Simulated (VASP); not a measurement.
# Nb3CrGa (Pm-3m) in VASP: a series of runs

Runs on Nb3CrGa. Level: PBE. Tasks: single point, relaxation of cell and atoms.

Everything below comes from runs of VASP 6.6.1. Logs are shortened: lines on timing, memory, paths and dates and some standing lists are left out, and cuts for length are marked.

**1. The cell of the first run**

Symmetry: Pm-3m, No. 221, cubic system. Conventional cell: a = 4.750 Å, b = 4.750 Å, c = 4.750 Å, α = 90.00°, β = 90.00°, γ = 90.00°. Nb (site symmetry 4/mmm) has 2 Ga at 2.37 Å within 3.1 Å. Within 4.4 Å of Cr (site symmetry m-3m) lie 12 Nb at 3.36 Å and 8 Ga at 4.11 Å. Within 3.1 Å of Ga (site symmetry m-3m) lie 6 Nb at 2.37 Å.

**2. Single point, PBE, collinear spin, ferromagnetic start**

Input file INCAR:

```
PREC = Accurate
ENCUT = 520
EDIFF = 1E-6
ISMEAR = 0
SIGMA = 0.1
LREAL = F
LASPH = T
NELM = 150
ALGO = Normal
ISIF = 2
LWAVE = F
LCHARG = T
ISPIN = 2
MAGMOM = 0 0 0 4.28 0
LORBIT = 11
LMAXMIX = 4
GGA = PE
LVHAR = T
NBANDS = 44
KPAR = 2
```

Input file KPOINTS:

```
regular mesh
0
Gamma
  8 8 8
```

Input file POSCAR:

```
Nb3CrGa
1.0
    4.7496668018      0.0000000000      0.0000000000
    0.0000000000      4.7496668018      0.0000000000
    0.0000000000      0.0000000000      4.7496668018
Nb Cr Ga
3 1 1
Direct
    0.0000000000      0.5000000000      0.5000000000
    0.5000000000      0.0000000000      0.5000000000
    0.5000000000      0.5000000000      0.0000000000
    0.0000000000      0.0000000000      0.0000000000
    0.5000000000      0.5000000000      0.5000000000
```

Potentials or basis: VASP PAW PBE potentials, release 64 (Nb_sv, Cr_pv, Ga_d).

On the command line:

```sh
$ cat potpaw_PBE.64/Nb_sv/POTCAR potpaw_PBE.64/Cr_pv/POTCAR potpaw_PBE.64/Ga_d/POTCAR > POTCAR
$ mpirun -np 2 vasp_std > vasp.out
```

OUTCAR:

```text
PREC = Accurate
   ENCUT = 520
   EDIFF = 1E-6
   ISMEAR = 0
   LREAL = F
   LASPH = T
   NELM = 150
   ISIF = 2
   ISPIN = 2
   LORBIT = 11
   GGA = PE

 ion  position               nearest neighbor table
   1  0.000  0.500  0.500-   5 2.37   5 2.37
   2  0.500  0.000  0.500-   5 2.37   5 2.37
   3  0.500  0.500  0.000-   5 2.37   5 2.37
   4  0.000  0.000  0.000-
   5  0.500  0.500  0.500-   1 2.37   2 2.37   3 2.37   3 2.37   2 2.37   1 2.37

  LATTYP: Found a simple cubic cell.
 ALAT       =     4.7496668018

  Lattice vectors:

 A1 = (   4.7496668018,   0.0000000000,   0.0000000000)
 A2 = (   0.0000000000,   4.7496668018,   0.0000000000)
 A3 = (   0.0000000000,   0.0000000000,   4.7496668018)

Analysis of symmetry for initial positions (statically):
=====================================================================
 Subroutine PRICEL returns:
 Original cell was already a primitive cell.

 Routine SETGRP: Setting up the symmetry group for a
 simple cubic supercell.

 Subroutine GETGRP returns: Found 48 space group operations
 (whereof 48 operations were pure point group operations)
 out of a pool of 48 trial point group operations.

The static configuration has the point symmetry O_h .

Analysis of symmetry for dynamics (positions and initial velocities):
=====================================================================
 Subroutine PRICEL returns:
 Original cell was already a primitive cell.

 Routine SETGRP: Setting up the symmetry group for a
 simple cubic supercell.

 Subroutine GETGRP returns: Found 48 space group operations
 (whereof 48 operations were pure point group operations)
 out of a pool of 48 trial point group operations.

The dynamic configuration has the point symmetry O_h .

Analysis of structural, dynamic, and magnetic symmetry:
=====================================================================
 Subroutine PRICEL returns:
 Original cell was already a primitive cell.

 Routine SETGRP: Setting up the symmetry group for a
 simple cubic supercell.

 Subroutine GETGRP returns: Found 48 space group operations
 (whereof 48 operations were pure point group operations)
 out of a pool of 48 trial point group operations.

The overall configuration has the point symmetry O_h .

 Subroutine INISYM returns: Found 48 space group operations
 (whereof 48 operations are pure point group operations),
 and found     1 'primitive' translations

----------------------------------------------------------------------------------------

                                     Primitive cell

  volume of cell :     107.1493

  direct lattice vectors                    reciprocal lattice vectors
     4.749666802  0.000000000  0.000000000     0.210541085  0.000000000  0.000000000
     0.000000000  4.749666802  0.000000000     0.000000000  0.210541085  0.000000000
     0.000000000  0.000000000  4.749666802     0.000000000  0.000000000  0.210541085

  length of vectors
     4.749666802  4.749666802  4.749666802     0.210541085  0.210541085  0.210541085

  position of ions in fractional coordinates (direct lattice)
     0.000000000  0.500000000  0.500000000
     0.500000000  0.000000000  0.500000000
     0.500000000  0.500000000  0.000000000
     0.000000000  0.000000000  0.000000000
     0.500000000  0.500000000  0.500000000

  ion indices of the primitive-cell ions
   primitive index   ion index
                 1           1
                 2           2
                 3           3
                 4           4
                 5           5

----------------------------------------------------------------------------------------

 KPOINTS: regular mesh

Automatic generation of k-mesh.
 Grid dimensions read from file:
 generate k-points for:    8    8    8

 Generating k-lattice:

  Cartesian coordinates                     Fractional coordinates (reciprocal lattice)
     0.026317636  0.000000000  0.000000000     0.125000000  0.000000000  0.000000000
     0.000000000  0.026317636  0.000000000     0.000000000  0.125000000  0.000000000
     0.000000000  0.000000000  0.026317636     0.000000000  0.000000000  0.125000000

  Length of vectors
     0.026317636  0.026317636  0.026317636

  Shift w.r.t. Gamma in fractional coordinates (k-lattice)
     0.000000000  0.000000000  0.000000000

 Subroutine IBZKPT returns following result:
 ===========================================

 Found     35 irreducible k-points:

 Following reciprocal coordinates:
            Coordinates               Weight
  0.000000  0.000000  0.000000      1.000000
  0.125000  0.000000  0.000000      6.000000
  0.250000  0.000000  0.000000      6.000000
  0.375000  0.000000  0.000000      6.000000
  0.500000  0.000000  0.000000      3.000000
  0.125000  0.125000  0.000000     12.000000
[... 16 lines left out ...]
  0.375000  0.375000  0.125000     24.000000
  0.500000  0.375000  0.125000     24.000000
 [... further k-points ...]
   k-points           NKPTS =     35   k-points in BZ     NKDIM =     35   number of bands    NBANDS=     44
   number of dos      NEDOS =    301   number of ions     NIONS =      5
   total plane-waves  NPLWV =  46656
   dimension x,y,z NGX =    36 NGY =   36 NGZ =   36
   dimension x,y,z NGXF=    72 NGYF=   72 NGZF=   72
   ions per type =               3   1   1
   NGX,Y,Z   is equivalent  to a cutoff of  12.60, 12.60, 12.60 a.u.
   NGXF,Y,Z  is equivalent  to a cutoff of  25.20, 25.20, 25.20 a.u.
 SYSTEM =  unknown system
   PREC   = accura    normal or accurate (medium, high low for compatibility)
   ISTART =      0    job   : 0-new  1-cont  2-samecut
   ICHARG =      2    charge: 1-file 2-atom 10-const
   ISPIN  =      2    spin polarized calculation?
   LNONCOLLINEAR =      F non collinear calculations
   LSORBIT =      F    spin-orbit coupling
   LASPH  =      T    aspherical Exc in radial PAW
   ENCUT  =  520.0 eV  38.22 Ry    6.18 a.u.   8.83  8.83  8.83*2*pi/ulx,y,z
   NELM   =    150;   NELMIN=  2; NELMDL= -5     # of ELM steps
   EDIFF  = 0.1E-05   stopping-criterion for ELM
   LREAL  =      F    real-space projection
   EDIFFG = 0.1E-04   stopping-criterion for IOM
   NSW    =      0    number of steps for IOM
   IBRION =     -1    ionic relax: 0-MD 1-quasi-New 2-CG
   NFREE  =      0    steps in history (QN), initial steepest desc. (CG)
   ISIF   =      2    stress and relaxation
   ISYM   =      2    0-nonsym 1-usesym 2-fastsym
   POTIM  = 0.5000    time-step for ionic-motion
   TEBEG  =    0.0;   TEEND  =   0.0 temperature during run
   PSTRESS=    0.0 pullay stress
   NELECT =      64.0000    total number of electrons
   NUPDOWN=      -1.0000    fix difference up-down
   EMIN   =  10.00;   EMAX   =-10.00  energy-range for DOS
   EFERMI =   0.00;   METHOD = LEGACY
   ISMEAR =     0;   SIGMA  =   0.10  broadening in eV -4-tet -1-fermi 0-gaus
   EFERMI_NEDOS =   21; number of points for ismear=-14 and -15
   IALGO  =     38    algorithm
   IMIX   =      4    mixing-type and parameters
     AMIX     =   0.40;   BMIX     =  1.00
     AMIX_MAG =   1.60;   BMIX_MAG =  1.00
  volume/ion in A,a.u.               =      21.43       144.62
  Fermi-wavevector in a.u.,A,eV,Ry     =   1.378706  2.605377 25.862367  1.900830
  Thomas-Fermi vector in A             =   2.503743
   LORBIT       =     11    0 simple, 1 ext, 2 COOP (PROOUT), +10 PAW based schemes
   GGA     = PE    functional components
   LHFCALC =     F    Hartree Fock is set to
   AEXX    =    0.0000 exact exchange contribution
   IVDW    =     0    specifies the selected vdW correction
   LEPSILON=     F    determine dielectric tensor
   LRPA    =     F    only Hartree local field effects (RPA)
 spin polarized calculation
 Gauss-broadening in eV      SIGMA  =   0.10
  energy-cutoff  :      520.00
  volume of cell :      107.15
 maximum number of plane-waves:      2904
 NGX is ok and might be reduce to    36

 number of electron      64.0000019 magnetization       3.5355469

 Free energy of the ion-electron system (eV)
  ---------------------------------------------------
  ext. energy  EPLUGINS =         0.00000000
  ---------------------------------------------------
  free energy    TOTEN  =       -36.59821108 eV

  energy without entropy =      -36.56605047  energy(sigma->0) =      -36.58213077

 E-fermi :   7.0952     XC(G=0): -11.0048

 val. band max:        7.0861633663   @ k =   0.2500   0.0000   0.0000
 cond. band min:       7.0960865221   @ k =   0.3750   0.2500   0.0000
 fundamental gap:      0.0099231559
 Fermi energy:         7.0952045936

 spin component 1

 k-point     1 :       0.0000    0.0000    0.0000
  band No.  band energies     occupation
      1     -47.9824      1.00000
      2     -47.9360      1.00000
      3     -47.9360      1.00000
      4     -36.9551      1.00000
      5     -36.9551      1.00000
      6     -36.9551      1.00000
[... 36 lines left out ...]
     43      10.2538      0.00000
     44      10.2538      0.00000

 k-point     2 :       0.1250    0.0000    0.0000
  band No.  band energies     occupation
      1     -47.9808      1.00000
      2     -47.9375      1.00000
      3     -47.9360      1.00000
      4     -36.9551      1.00000
      5     -36.9551      1.00000
      6     -36.9551      1.00000
[... 36 lines left out ...]
     43      10.3811      0.00000
     44      10.3811      0.00000

 k-point     3 :       0.2500    0.0000    0.0000
  band No.  band energies     occupation
      1     -47.9764      1.00000
      2     -47.9418      1.00000
      3     -47.9360      1.00000
      4     -36.9551      1.00000
      5     -36.9551      1.00000
      6     -36.9551      1.00000
[... 976 lines left out ...]
     43      10.5764      0.00000
     44      10.9032      0.00000

 k-point    24 :       0.5000    0.3750    0.1250
  band No.  band energies     occupation
      1     -47.9567      1.00000
      2     -47.9510      1.00000
      3     -47.9457      1.00000
      4     -36.9552      1.00000
      5     -36.9552      1.00000
      6     -36.9550      1.00000
[... 36 lines left out ...]
     43      10.5444      0.00000
     44      10.7821      0.00000

 [... further k-points ...]

 spin component 2

 k-point     1 :       0.0000    0.0000    0.0000
  band No.  band energies     occupation
      1     -48.0906      1.00000
      2     -48.0440      1.00000
      3     -48.0440      1.00000
      4     -33.2866      1.00000
      5     -33.2866      1.00000
      6     -33.2866      1.00000
[... 36 lines left out ...]
     43      10.3883      0.00000
     44      10.3883      0.00000

 k-point     2 :       0.1250    0.0000    0.0000
  band No.  band energies     occupation
      1     -48.0890      1.00000
      2     -48.0455      1.00000
      3     -48.0440      1.00000
      4     -33.2866      1.00000
      5     -33.2866      1.00000
      6     -33.2866      1.00000
[... 36 lines left out ...]
     43      10.4339      0.00000
     44      10.4339      0.00000

 k-point     3 :       0.2500    0.0000    0.0000
  band No.  band energies     occupation
      1     -48.0846      1.00000
      2     -48.0498      1.00000
      3     -48.0440      1.00000
      4     -33.2866      1.00000
      5     -33.2866      1.00000
      6     -33.2866      1.00000
[... 976 lines left out ...]
     43      10.4786      0.00000
     44      11.2235      0.00000

 k-point    24 :       0.5000    0.3750    0.1250
  band No.  band energies     occupation
      1     -48.0648      1.00000
      2     -48.0591      1.00000
      3     -48.0538      1.00000
      4     -33.2868      1.00000
      5     -33.2868      1.00000
      6     -33.2865      1.00000
[... 36 lines left out ...]
     43      10.6177      0.00000
     44      11.0611      0.00000

 [... further k-points ...]

------------------------ aborting loop because EDIFF is reached ----------------------------------------

  FORCE on cell =-STRESS in cart. coord.  units (eV):
  Direction    XX          YY          ZZ          XY          YZ          ZX
  --------------------------------------------------------------------------------------
  -------------------------------------------------------------------------------------
  Total        0.0513751      0.0513751      0.0513751      0.0000000      0.0000000     -0.0000000
  in kB        0.7681985      0.7681985      0.7681985      0.0000000      0.0000000     -0.0000000
  external PRESSURE =       0.7681985 kB  Pullay stress =       0.0000000 kB

 VOLUME and BASIS-vectors are now :
 -----------------------------------------------------------------------------
  energy-cutoff  :      520.00
  volume of cell :      107.15
      direct lattice vectors                 reciprocal lattice vectors
     4.749666802  0.000000000  0.000000000     0.210541085  0.000000000  0.000000000
     0.000000000  4.749666802  0.000000000     0.000000000  0.210541085  0.000000000
     0.000000000  0.000000000  4.749666802     0.000000000  0.000000000  0.210541085

 POSITION                                       TOTAL-FORCE (eV/Angst)
 -----------------------------------------------------------------------------------
      0.00000      2.37483      2.37483         0.000000      0.000000      0.000000
      2.37483      0.00000      2.37483         0.000000      0.000000      0.000000
      2.37483      2.37483      0.00000         0.000000      0.000000      0.000000
      0.00000      0.00000      0.00000         0.000000      0.000000      0.000000
      2.37483      2.37483      2.37483         0.000000      0.000000      0.000000
 -----------------------------------------------------------------------------------
    total drift:                                0.000000      0.000000      0.000000

  FREE ENERGIE OF THE ION-ELECTRON SYSTEM (eV)
  ---------------------------------------------------
  free  energy   TOTEN  =       -36.5982110760 eV

  energy  without entropy=      -36.5660504658  energy(sigma->0) =      -36.58213077

 total charge

# of ion       s       p       d       tot
------------------------------------------
    1        2.170   5.992   2.374  10.536
    2        2.170   5.992   2.374  10.536
    3        2.170   5.992   2.374  10.536
    4        0.257   6.149   3.906  10.312
    5        1.089   1.305  10.077  12.471
--------------------------------------------------
tot          7.857  25.430  21.104  54.391

 magnetization (x)

# of ion       s       p       d       tot
------------------------------------------
    1       -0.004   0.001  -0.157  -0.160
    2       -0.004   0.001  -0.157  -0.160
    3       -0.004   0.001  -0.157  -0.160
    4        0.057   0.047   3.555   3.658
    5        0.004   0.009  -0.003   0.009
--------------------------------------------------
tot          0.047   0.059   3.081   3.188
```

Run time: 5 min. Hardware: 2 MPI ranks of AMD EPYC 7R43 (Zen 3), shared host; peak memory 0.37 GiB.

Results:

```
Free energy                                           : -36.5982 eV
Pressure                                              : 0.1 GPa
Net moment                                            : 3.54 μB per cell
Site moments                                          : Nb -0.16; Cr +3.66; Ga +0.01 μB
Valence electrons inside the program's atomic spheres : Nb 10.54; Cr 10.31; Ga 12.47
```

(Part 1 of 2 ends here.)
